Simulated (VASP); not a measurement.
A run of VASP 6.6.1 is set up as follows.

Contents of INCAR:

```
SYSTEM = SnSe2
PREC = Accurate ; ENCUT = 520
EDIFF = 1E-7 ; ISMEAR = 0
SIGMA = 0.05 ; LREAL = .False.
LASPH = .True. ; NELM = 80
ALGO = Normal ; ISIF = 2
LWAVE = .False. ; LCHARG = .True.
GGA = PE ; IVDW = 12
LELF = .True. ; LVHAR = .True.
NBANDS = 20
```

The input KPOINTS:

```
regular mesh
0
Gamma
  12 12 6
  0 0 0
```

File POSCAR:

```
SnSe2
1.0
    3.8109987816      0.0000000000      0.0000000000
   -1.9054993908      3.3004217586      0.0000000000
    0.0000000000      0.0000000000      6.1370000000
Sn Se
1 2
Direct
    0.0307300761      0.0224959770      0.0000000000
    0.3102364539      0.6497585774      0.2500000000
    0.6435697872      0.3164252441      0.7500000000
```

Potentials or basis: VASP PAW PBE potentials, release 64 (Sn_d, Se).

Launch:

```console
$ cat potpaw_PBE.64/Sn_d/POTCAR potpaw_PBE.64/Se/POTCAR > POTCAR
$ mpirun -np 1 vasp_std > vasp.out
```

(1) Estimate the pressure.

(2) Estimate the dispersion energy per atom.

(3) What does it give for the band gap on the k mesh?

Results:

(1) 3.9 GPa.

(2) -0.361 eV.

(3) 0.68 eV (least direct gap 1.04 eV).

Caveat: the cell differs from its parent crystal (atoms displaced along a vibrational mode); the cell stands under pressure; semilocal functionals underestimate gaps, and a narrow one can read as zero; spin-orbit coupling is left out, which moves the levels of the heavy elements; forces of over 1 eV/Å act on the atoms, so gaps and moduli don't describe the material at rest.

Run time: the PBE+D3(BJ) single point behind this (3 atoms in its input) took 5.3 min on one MPI rank of AMD EPYC 9R45 (Zen 5). The host was shared with other jobs.
